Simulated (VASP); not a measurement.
CmF3: single point with PBE

The system is CmF3.

```
CELL_PARAMETERS angstrom
0.00000 2.88548 2.88548
2.88548 0.00000 2.88548
2.88548 2.88548 0.00000
ATOMIC_POSITIONS crystal
Cm 0.00000 0.00000 0.00000
F 0.50000 0.50000 0.50000
F 0.25000 0.25000 0.25000
F 0.75000 0.75000 0.75000
```

- Program: VASP 6.6.1
- Task: single point
- Functional: PBE
- Potentials or basis: VASP PAW PBE potentials, release 64 (Cm, F)
- Cutoff: 520 eV
- k mesh: 6 × 6 × 6
- Occupations: gaussian, width 0.05 eV
- Spin: collinear spin
- Starting moments: [7.22, 0.0, 0.0, 0.0] μB
- Dipole correction: no
- Further INCAR settings: ALGO = Normal; EDIFF = 1e-07; NBANDS = 32

```yaml
Pressure: -0.1 GPa
Band_gap_on_the_k_mesh: 3.17 eV (least direct gap 3.18 eV)
Net_moment: 7.00 μB per cell
Site_moments: Cm +6.74; F +0.01 μB
Valence_electrons_inside_the_program's_atomic_spheres: Cm 15.83; F 6.09, 6.12 (each value once)
```

Levels at points of the mesh, in eV from the valence-band top:
Spin up:
| k point | band 20 | band 21 | band 22 | band 23 | band 24 | band 25 | band 26 | band 27 |
| --- | --- | --- | --- | --- | --- | --- | --- | --- |
| (0.00, 0.00, 0.00) | -0.49 | -0.14 | -0.14 | -0.14 | 5.03 | 5.28 | 5.28 | 8.49 |
| (0.50, 0.00, 0.00) | -0.56 | -0.32 | -0.32 | -0.20 | 6.74 | 7.15 | 7.15 | 8.28 |
| (0.50, 0.50, 0.00) | -0.48 | -0.07 | -0.07 | -0.01 | 5.66 | 5.80 | 6.78 | 8.38 |
Spin down:
| k point | band 14 | band 15 | band 16 | band 17 | band 18 | band 19 |
| --- | --- | --- | --- | --- | --- | --- |
| (0.00, 0.00, 0.00) | -1.20 | -1.20 | -1.20 | 3.49 | 3.49 | 3.49 |
| (0.50, 0.00, 0.00) | -1.41 | -1.41 | -1.31 | 3.31 | 3.31 | 3.31 |
| (0.50, 0.50, 0.00) | -1.76 | -1.12 | -1.12 | 3.17 | 3.45 | 3.45 |

It took 50 s on 1 thread of Intel(R) Xeon(R) Platinum 8559C (Emerald Rapids), on a shared host, peak memory 0.22 GiB.

Caveat: the magnetic or orbital state may not be the lowest; spin-orbit coupling is left out, which moves the levels of the heavy elements. A k mesh can miss the band edges.
